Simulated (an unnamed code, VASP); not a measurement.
## One calculation of MoSe2, two programs

```
CELL_PARAMETERS angstrom
3.28200 0.00000 0.00000
-1.64100 2.84230 0.00000
0.00000 0.00000 32.68329
ATOMIC_POSITIONS crystal
Se 0.33333 0.66667 0.44608
Se 0.33333 0.66667 0.55390
Mo 0.00000 0.00000 0.49999
```

Alike in both runs: task single point; functional PBE; dispersion D3(BJ); k mesh 9 × 9 × 1; occupations gaussian, width 0.02 eV; no spin polarisation.

|  | VASP | unnamed code |
| --- | --- | --- |
| version | VASP 6.6.1 | unnamed code |
| potentials or method | VASP PAW PBE potentials, release 64 (Se, Mo_sv), cutoff 400 eV | scalar-relativistic, plane waves, PAW |
| valence electrons in the cell | 26 | 46 |

```csv
,VASP,unnamed code,unnamed code less VASP
gap on the k mesh at the Fermi level (eV),1.35,1.35,-0.002
least direct gap on the mesh (eV),1.64,1.64,-0.001
rms of the force components (eV/Å),0.583,0.599,+0.0154
```

VASP's potentials hold 26 valence electrons a cell and the unnamed code's 46, so a difference there can come from the potentials and not from the codes. The unnamed code's warnings: structure snapped to symmetry.

How long it took:

- unnamed code: 11 s of wall time on 2 threads of an Arm Neoverse N1, started by `dft run input.yaml --threads 2 --pin off --max-ram 6144MiB --backend cpu --events-out ev --progress --plain --runs-dir out`.

Each time is that of a single run on a host shared with other jobs, which can slow it. A time includes anything else that the run computed. The unnamed code was a development build. These times show the scale of the cost.
